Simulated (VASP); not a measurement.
# Co (P6_3/mmc) in VASP: single point with PBE

Aim: the single point of Co with PBE.

Everything below comes from runs of VASP 6.6.1. Logs are shortened: lines on timing, memory, paths and dates and some standing lists are left out, and cuts for length are marked.

## (1) The cell of the first run

The structure is hexagonal, space group P6_3/mmc (No. 194). The conventional cell has a = 2.500 Å, b = 2.500 Å, c = 4.082 Å, α = 90.00°, β = 90.00°, γ = 120.00°. Co (site symmetry -6m2) has 12 Co at 2.50 Å within 3.3 Å.

## (2) Single point, PBE, non-collinear spin, typed start

The input, INCAR:

```
SYSTEM = Co
  PREC = Accurate
  ENCUT = 600
  EDIFF = 1E-6
  ISMEAR = -1
  SIGMA = 0.05
  LREAL = .FALSE.
  LASPH = .TRUE.
  NELM = 200
  ALGO = Normal
  ISIF = 2
  LWAVE = .FALSE.
  LCHARG = .FALSE.
  LNONCOLLINEAR = .TRUE.
  MAGMOM = 0 0 2.2 0 0 0.6
  LORBIT = 11
  LMAXMIX = 4
  GGA = PE
  NBANDS = 30
  GGA_COMPAT = .FALSE.
```

The input, KPOINTS:

```
Automatic mesh
0
G
  2 2 2
  0 0 0
```

The input, POSCAR:

```
Co
1.0
    2.5000000000      0.0000000000      0.0000000000
   -1.2499800000      2.1650300000      0.0000000000
    0.0000000000      0.0000000000      4.0824000000
Co
2
Direct
    0.3333330000      0.6666670000      0.2500000000
    0.6666670000      0.3333330000      0.7500000000
```

Potentials or basis: VASP PAW PBE potentials, release 64 (Co).

Command:

```
$ cat potpaw_PBE.64/Co/POTCAR > POTCAR
$ mpirun -np 1 vasp_ncl > vasp.out
```

OUTCAR:

```text
SYSTEM = Co
   PREC = Accurate
   ENCUT = 600
   EDIFF = 1E-6
   ISMEAR = -1
   LREAL = .FALSE.
   LASPH = .TRUE.
   NELM = 200
   ISIF = 2
   LNONCOLLINEAR = .TRUE.
   LORBIT = 11
   GGA = PE

 ion  position               nearest neighbor table
   1  0.333  0.667  0.250-   2 2.50   2 2.50   2 2.50   2 2.50   2 2.50   2 2.50
   2  0.667  0.333  0.750-   1 2.50   1 2.50   1 2.50   1 2.50   1 2.50   1 2.50

  Warning from LATTYP: Monoclinic adjustment (A1->A3, A2->A1, A3->A2)!
  LATTYP: Found a base centered orthorhombic cell.
 ALAT       =     2.4999609800
 B/A-ratio  =     1.7320780683
 C/A-ratio  =     1.6329854877

  Lattice vectors:

 A1 = (   1.2500200000,   2.1650300000,   0.0000000000)
 A2 = (  -2.5000000000,   0.0000000000,   0.0000000000)
 A3 = (   0.0000000000,   0.0000000000,   4.0824000000)

Analysis of symmetry for initial positions (statically):
=====================================================================
 Subroutine PRICEL returns:
 Original cell was already a primitive cell.

 Routine SETGRP: Setting up the symmetry group for a
 base centered orthorhombic supercell.

 Subroutine GETGRP returns: Found  8 space group operations
 (whereof  4 operations were pure point group operations)
 out of a pool of  8 trial point group operations.

The static configuration has the point symmetry C_2h.
 The point group associated with its full space group is D_2h.

Analysis of symmetry for dynamics (positions and initial velocities):
=====================================================================
 Subroutine PRICEL returns:
 Original cell was already a primitive cell.

 Routine SETGRP: Setting up the symmetry group for a
 base centered orthorhombic supercell.

 Subroutine GETGRP returns: Found  8 space group operations
 (whereof  4 operations were pure point group operations)
 out of a pool of  8 trial point group operations.

The dynamic configuration has the point symmetry C_2h.
 The point group associated with its full space group is D_2h.

Analysis of structural, dynamic, and magnetic symmetry:
=====================================================================
 Subroutine PRICEL returns:
 Original cell was already a primitive cell.

 Routine SETGRP: Setting up the symmetry group for a
 base centered orthorhombic supercell.

 Subroutine GETGRP returns: Found  2 space group operations
 (whereof  1 operations were pure point group operations)
 out of a pool of  8 trial point group operations.

The overall configuration has the point symmetry C_1 .
 The point group associated with its full space group is C_1h.

 Subroutine INISYM returns: Found  2 space group operations
 (whereof  1 operations are pure point group operations),
 and found     1 'primitive' translations

----------------------------------------------------------------------------------------

                                     Primitive cell

  volume of cell :      22.0963

  direct lattice vectors                    reciprocal lattice vectors
     2.500000000  0.000000000  0.000000000     0.400000000  0.230939987  0.000000000
    -1.249980000  2.165030000  0.000000000     0.000000000  0.461887364  0.000000000
     0.000000000  0.000000000  4.082400000     0.000000000  0.000000000  0.244953949

  length of vectors
     2.500000000  2.499960980  4.082400000     0.461880155  0.461887364  0.244953949

  position of ions in fractional coordinates (direct lattice)
     0.333333000  0.666667000  0.250000000
     0.666667000  0.333333000  0.750000000

  ion indices of the primitive-cell ions
   primitive index   ion index
                 1           1
                 2           2

----------------------------------------------------------------------------------------

 KPOINTS: Automatic mesh

Automatic generation of k-mesh.
 Grid dimensions read from file:
 generate k-points for:    2    2    2

 Generating k-lattice:

  Cartesian coordinates                     Fractional coordinates (reciprocal lattice)
     0.200000000  0.115469993  0.000000000     0.500000000  0.000000000  0.000000000
     0.000000000  0.230943682  0.000000000     0.000000000  0.500000000  0.000000000
     0.000000000  0.000000000  0.122476974     0.000000000  0.000000000  0.500000000

  Length of vectors
     0.230940078  0.230943682  0.122476974

  Shift w.r.t. Gamma in fractional coordinates (k-lattice)
     0.000000000  0.000000000  0.000000000

 Subroutine IBZKPT returns following result:
 ===========================================

 Found      8 irreducible k-points:

 Following reciprocal coordinates:
            Coordinates               Weight
  0.000000  0.000000  0.000000      1.000000
  0.500000  0.000000  0.000000      1.000000
  0.000000  0.500000  0.000000      1.000000
  0.500000  0.500000  0.000000      1.000000
  0.000000  0.000000  0.500000      1.000000
  0.500000  0.000000  0.500000      1.000000
  0.000000  0.500000  0.500000      1.000000
  0.500000  0.500000  0.500000      1.000000
   k-points           NKPTS =      8   k-points in BZ     NKDIM =      8   number of bands    NBANDS=     30
   number of dos      NEDOS =    301   number of ions     NIONS =      2
   total plane-waves  NPLWV =  14400
   dimension x,y,z NGX =    20 NGY =   20 NGZ =   36
   dimension x,y,z NGXF=    40 NGYF=   40 NGZF=   72
   ions per type =               2
   NGX,Y,Z   is equivalent  to a cutoff of  13.30, 13.30, 14.66 a.u.
   NGXF,Y,Z  is equivalent  to a cutoff of  26.60, 26.60, 29.32 a.u.
 SYSTEM =  Co
   PREC   = accura    normal or accurate (medium, high low for compatibility)
   ISTART =      0    job   : 0-new  1-cont  2-samecut
   ICHARG =      2    charge: 1-file 2-atom 10-const
   ISPIN  =      1    spin polarized calculation?
   LNONCOLLINEAR =      T non collinear calculations
   LSORBIT =      F    spin-orbit coupling
   LASPH  =      T    aspherical Exc in radial PAW
   ENCUT  =  600.0 eV  44.10 Ry    6.64 a.u.   4.99  4.99  8.15*2*pi/ulx,y,z
   NELM   =    200;   NELMIN=  2; NELMDL= -5     # of ELM steps
   EDIFF  = 0.1E-05   stopping-criterion for ELM
   LREAL  =      F    real-space projection
   EDIFFG = 0.1E-04   stopping-criterion for IOM
   NSW    =      0    number of steps for IOM
   IBRION =     -1    ionic relax: 0-MD 1-quasi-New 2-CG
   NFREE  =      0    steps in history (QN), initial steepest desc. (CG)
   ISIF   =      2    stress and relaxation
   ISYM   =      2    0-nonsym 1-usesym 2-fastsym
   POTIM  = 0.5000    time-step for ionic-motion
   TEBEG  =    0.0;   TEEND  =   0.0 temperature during run
   PSTRESS=    0.0 pullay stress
   NELECT =      18.0000    total number of electrons
   NUPDOWN=      -1.0000    fix difference up-down
   EMIN   =  10.00;   EMAX   =-10.00  energy-range for DOS
   EFERMI =   0.00;   METHOD = LEGACY
   ISMEAR =    -1;   SIGMA  =   0.05  broadening in eV -4-tet -1-fermi 0-gaus
   EFERMI_NEDOS =   21; number of points for ismear=-14 and -15
   IALGO  =     38    algorithm
   IMIX   =      4    mixing-type and parameters
     AMIX     =   0.40;   BMIX     =  1.00
     AMIX_MAG =   1.60;   BMIX_MAG =  1.00
  volume/ion in A,a.u.               =      11.05        74.56
  Fermi-wavevector in a.u.,A,eV,Ry     =   1.528947  2.889291 31.806064  2.337680
  Thomas-Fermi vector in A             =   2.636636
   LORBIT       =     11    0 simple, 1 ext, 2 COOP (PROOUT), +10 PAW based schemes
   GGA     = PE    functional components
   LHFCALC =     F    Hartree Fock is set to
   AEXX    =    0.0000 exact exchange contribution
   IVDW    =     0    specifies the selected vdW correction
   LEPSILON=     F    determine dielectric tensor
   LRPA    =     F    only Hartree local field effects (RPA)
  energy-cutoff  :      600.00
  volume of cell :       22.10
 maximum number of plane-waves:      1496
 NGX is ok and might be reduce to    20

 number of electron      18.0000000 magnetization       0.0000000      0.0000000      2.9996600

 number of electron      18.0000000 magnetization       0.0000000     -0.0000000      2.9998930

 number of electron      18.0000000 magnetization      -0.0000000     -0.0000000      2.9998929

 Free energy of the ion-electron system (eV)
  ---------------------------------------------------
  ext. energy  EPLUGINS =         0.00000000
  ---------------------------------------------------
  free energy    TOTEN  =       -12.45307562 eV

  energy without entropy =      -12.41822024  energy(sigma->0) =      -12.43564793

 E-fermi :  10.3886     XC(G=0): -13.2681

 val. band max:       10.3776848946   @ k =   0.5000   0.0000   0.5000
 cond. band min:      10.9736838484   @ k =   0.0000   0.0000   0.5000
 fundamental gap:      0.5959989538
 Fermi energy:        10.3885583419

 k-point     1 :       0.0000    0.0000    0.0000
  band No.  band energies     occupation
      1       1.1500      1.00000
      2       1.2656      1.00000
      3       5.2249      1.00000
      4       5.8648      1.00000
      5       7.4940      1.00000
      6       7.4949      1.00000
[... 22 lines left out ...]
     29      34.5702      0.00000
     30      34.5729      0.00000

 k-point     2 :       0.5000    0.0000    0.0000
  band No.  band energies     occupation
      1       5.4261      1.00000
      2       5.4383      1.00000
      3       5.9304      1.00000
      4       6.2799      1.00000
      5       6.5728      1.00000
      6       7.0432      1.00000
[... 22 lines left out ...]
     29      22.7312      0.00000
     30      23.1887      0.00000

 k-point     3 :       0.0000    0.5000    0.0000
  band No.  band energies     occupation
      1       5.4247      1.00000
      2       5.4372      1.00000
      3       5.9306      1.00000
      4       6.2810      1.00000
      5       6.5744      1.00000
      6       7.0432      1.00000
[... 22 lines left out ...]
     29      22.7322      0.00000
     30      23.1882      0.00000

 k-point     4 :       0.5000    0.5000    0.0000
  band No.  band energies     occupation
      1       5.4251      1.00000
      2       5.4377      1.00000
      3       5.9307      1.00000
      4       6.2806      1.00000
      5       6.5738      1.00000
      6       7.0432      1.00000
[... 22 lines left out ...]
     29      22.7312      0.00000
     30      23.1890      0.00000

 k-point     5 :       0.0000    0.0000    0.5000
  band No.  band energies     occupation
      1       3.3866      1.00000
      2       3.3890      1.00000
      3       3.4547      1.00000
      4       3.4597      1.00000
      5       7.4781      1.00000
      6       7.4806      1.00000
[... 22 lines left out ...]
     29      32.2508      0.00000
     30      32.2560      0.00000

 k-point     6 :       0.5000    0.0000    0.5000
  band No.  band energies     occupation
      1       5.2656      1.00000
      2       5.2685      1.00000
      3       6.2314      1.00000
      4       6.2336      1.00000
      5       6.5440      1.00000
      6       6.5463      1.00000
[... 22 lines left out ...]
     29      28.2856      0.00000
     30      28.2878      0.00000

 k-point     7 :       0.0000    0.5000    0.5000
  band No.  band energies     occupation
      1       5.2656      1.00000
      2       5.2669      1.00000
      3       6.2330      1.00000
      4       6.2337      1.00000
      5       6.5439      1.00000
      6       6.5452      1.00000
[... 22 lines left out ...]
     29      28.2862      0.00000
     30      28.2882      0.00000

 k-point     8 :       0.5000    0.5000    0.5000
  band No.  band energies     occupation
      1       5.2656      1.00000
      2       5.2677      1.00000
      3       6.2325      1.00000
      4       6.2337      1.00000
      5       6.5437      1.00000
      6       6.5456      1.00000
[... 22 lines left out ...]
     29      28.2815      0.00000
     30      28.2885      0.00000

------------------------ aborting loop because EDIFF is reached ----------------------------------------

  FORCE on cell =-STRESS in cart. coord.  units (eV):
  Direction    XX          YY          ZZ          XY          YZ          ZX
  --------------------------------------------------------------------------------------
  -------------------------------------------------------------------------------------
  Total        0.4362329      0.4372836      0.9740510     -0.0058784      0.0000000      0.0000000
  in kB       31.6307504     31.7069383     70.6273294     -0.4262346      0.0000000      0.0000000
  external PRESSURE =      44.6550061 kB  Pullay stress =       0.0000000 kB

 VOLUME and BASIS-vectors are now :
 -----------------------------------------------------------------------------
  energy-cutoff  :      600.00
  volume of cell :       22.10
      direct lattice vectors                 reciprocal lattice vectors
     2.500000000  0.000000000  0.000000000     0.400000000  0.230939987  0.000000000
    -1.249980000  2.165030000  0.000000000     0.000000000  0.461887364  0.000000000
     0.000000000  0.000000000  4.082400000     0.000000000  0.000000000  0.244953949

 POSITION                                       TOTAL-FORCE (eV/Angst)
 -----------------------------------------------------------------------------------
      0.00001      1.44335      1.02060        -0.002934     -0.000923      0.000000
      1.25001      0.72168      3.06180         0.002934      0.000923      0.000000
 -----------------------------------------------------------------------------------
    total drift:                               -0.002316      0.001656     -0.000000

  FREE ENERGIE OF THE ION-ELECTRON SYSTEM (eV)
  ---------------------------------------------------
  free  energy   TOTEN  =       -12.4530756154 eV

  energy  without entropy=      -12.4182202392  energy(sigma->0) =      -12.43564793

 total charge

# of ion       s       p       d       tot
------------------------------------------
    1        0.442   0.488   7.334   8.264
    2        0.442   0.488   7.334   8.264
--------------------------------------------------
tot          0.884   0.975  14.669  16.528

 magnetization (x)

# of ion       s       p       d       tot
------------------------------------------
    1        0.000   0.000   0.000   0.000
    2        0.000   0.000   0.000   0.000
--------------------------------------------------
tot          0.000   0.000   0.000   0.000

 magnetization (y)

# of ion       s       p       d       tot
------------------------------------------
    1        0.000   0.000   0.000   0.000
    2        0.000   0.000   0.000   0.000
--------------------------------------------------
tot          0.000   0.000   0.000   0.000

 magnetization (z)

# of ion       s       p       d       tot
------------------------------------------
    1       -0.025  -0.074   1.641   1.542
    2       -0.025  -0.075   1.641   1.541
--------------------------------------------------
tot         -0.049  -0.149   3.282   3.084
```

Wall time 1.7 min (1 thread of Intel Xeon 8481C, shared host); peak memory 0.21 GiB.

Results:

```
Free energy                                           : -12.4531 eV
Pressure                                              : 4.5 GPa
Largest force                                         : 0.003 eV/Å
Band gap on the k mesh                                : zero (bands 18 and 19 overlap by 2.16 eV)
Net moment                                            : 3.00 μB per cell
Valence electrons inside the program's atomic spheres : Co 8.26
```

Forces in eV/Å, atoms in the order of the input:
```
Co  -0.003 -0.001  0.000
Co   0.003  0.001  0.000
```

Levels at points of the mesh, in eV from the Fermi level:
```
           k point  band 15  band 16  band 17  band 18  band 19  band 20  band 21  band 22
(0.00, 0.00, 0.00)    -0.84    -0.84    -0.83    -0.83    -0.55    -0.39    -0.22    -0.22
(0.50, 0.00, 0.00)    -0.88    -0.84    -0.64     0.97     1.11     1.13     1.18     2.23
(0.00, 0.50, 0.00)    -0.88    -0.84    -0.64     0.97     1.11     1.13     1.18     2.23
(0.50, 0.50, 0.00)    -0.88    -0.84    -0.64     0.97     1.11     1.13     1.18     2.23
(0.00, 0.00, 0.50)    -1.21    -1.21    -1.19    -1.19    -1.19    -1.19     0.59     0.59
(0.50, 0.00, 0.50)    -0.14    -0.14    -0.01    -0.01     1.07     1.07     1.30     1.31
(0.00, 0.50, 0.50)    -0.14    -0.14    -0.01    -0.01     1.07     1.07     1.30     1.31
(0.50, 0.50, 0.50)    -0.14    -0.14    -0.01    -0.01     1.07     1.07     1.30     1.31
```

Moments on the atoms (μB; x, y, z):
```
Co  0.00 0.00 1.54
Co  0.00 0.00 1.54
```

Caveat: the k points lie up to 1.45 Å⁻¹ apart, too coarse for converged energies and pressures of a metal.

The gap in the log of VASP goes by the Fermi energy; the results here count the filled bands.